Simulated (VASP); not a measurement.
A run of VASP 6.6.1 is set up as follows.

INCAR

```
SYSTEM = PbS
  PREC = Accurate
  ENCUT = 500
  EDIFF = 1E-6
  ISMEAR = 1
  SIGMA = 0.5
  LREAL = .False.
  LASPH = .True.
  NELM = 120
  ALGO = Normal
  ISIF = 2
  LWAVE = .False.
  LCHARG = .True.
  GGA = PE
  LELF = .True.
  LVHAR = .True.
  NBANDS = 17
  GGA_COMPAT = .False.
```

The input KPOINTS:

```
Automatic mesh
0
Gamma
  6 6 6
  0 0 0
```

File POSCAR:

```
PbS
1.0
    0.0000000000      2.9705683269      2.9705683269
    2.9705683269      0.0000000000      2.9705683269
    2.9705683269      2.9705683269      0.0000000000
Pb S
1 1
Direct
    0.0000000000      0.0000000000      0.0000000000
    0.5000000000      0.5000000000      0.5000000000
```

Potentials or basis: VASP PAW PBE potentials, release 64 (Pb_d, S).

Command:

```bash
$ cat potpaw_PBE.64/Pb_d/POTCAR potpaw_PBE.64/S/POTCAR > POTCAR
$ mpirun -np 1 vasp_std > vasp.out
```

(1) Estimate the band gap on the k mesh.

(2) Predict the pressure.

## Answers

(1) 0.38 eV.

(2) 1.7 GPa.

Caveat: spin-orbit coupling is left out, which moves the levels of the heavy elements.

Timing: the PBE single point behind this (2 atoms in its input) took 12 s of wall time on one MPI rank of Intel Xeon 8481C. The host was shared with other jobs.
